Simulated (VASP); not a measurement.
Input of a VASP 6.6.1 run:

File INCAR:

```
SYSTEM = PtSe2
ALGO = Normal
EDIFF = 1E-6
ENCUT = 520
ISIF = 2
ISMEAR = -1
LASPH = .True.
LCHARG = .False.
LREAL = .False.
LWAVE = .False.
NBANDS = 18
NELM = 100
PREC = Accurate
SIGMA = 0.02
```

The input KPOINTS:

```
k-points
0
Gamma
  18 18 10
  0 0 0
```

Contents of POSCAR:

```
PtSe2
1.0
    4.0115580441      0.0000000000      0.0000000000
   -2.0057790221      3.4741111750      0.0000000000
    0.0000000000      0.0000000000      4.3622993604
Pt Se
1 2
Direct
    0.0000000000      0.0000000000      0.0000000000
    0.3333333333      0.6666666667      0.2500000000
    0.6666666667      0.3333333333      0.7500000000
```

Potentials or basis: VASP PAW LDA potentials, release 64 (Pt, Se).

Command:

```sh
$ cat potpaw_LDA.64/Pt/POTCAR potpaw_LDA.64/Se/POTCAR > POTCAR
$ mpirun -np 1 vasp_std > vasp.out
```

Q: Estimate the band gap on the k mesh.

A: Zero (bands 11 and 12 overlap by 1.13 eV).

Q: Estimate the largest force.

A: 0.308 eV/Å.

Q: Estimate the pressure.

A: -7.3 GPa.

Stress tensor (GPa, compression positive):
```
-11.45   0.00   0.00
  0.00 -11.45   0.00
  0.00   0.00   1.00
```

Caveat: the stress differs along the axes, from -11 to 1 GPa; spin-orbit coupling is left out, which moves the levels of the heavy elements.

Time and hardware: the LDA single point behind this (3 atoms in its input) needed 2.5 min (wall time) on one MPI rank of AMD EPYC 9R14 (Zen 4). The host was shared with other jobs.
